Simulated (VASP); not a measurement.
WSe2, 3 atoms in the cell. The cell holds a slab with vacuum, 3 atoms: a = 3.238 Å, b = 3.238 Å, c = 21.560 Å, α = 90.00°, β = 90.00°, γ = 120.00°. 

| Property | Result |
| --- | --- |
| Program | VASP 6.6.1 |
| Task | single point |
| Functional | PBEsol |
| Potentials or basis | VASP PAW PBE potentials, release 64 (Se, W_sv) |
| Cutoff | 400 eV |
| k mesh | 12 × 12 × 1 |
| Occupations | gaussian, width 0.04 eV |
| Spin | no spin polarisation |
| Dipole correction | yes |
| Further INCAR settings | ALGO = Normal; EDIFF = 1e-06; NBANDS = 20; NELMDL = -8 |

Potentials or basis: VASP PAW PBE potentials, release 64 (Se, W_sv).

Launch:

```console
$ cat potpaw_PBE.64/Se/POTCAR potpaw_PBE.64/W_sv/POTCAR > POTCAR
$ mpirun -np 1 vasp_std > vasp.out
```

Hardware: 1 thread of Intel(R) Xeon(R) Platinum 8375C CPU @ 2.90GHz (Ice Lake), on a shared host.

**Question.** Estimate the wall time of this run.

**Answer.** Run time: 67 s on 1 thread of Intel(R) Xeon(R) Platinum 8375C CPU @ 2.90GHz (Ice Lake), with other jobs on the host, peak memory 0.27 GiB. Counts: scf iterations 23, k points 19.
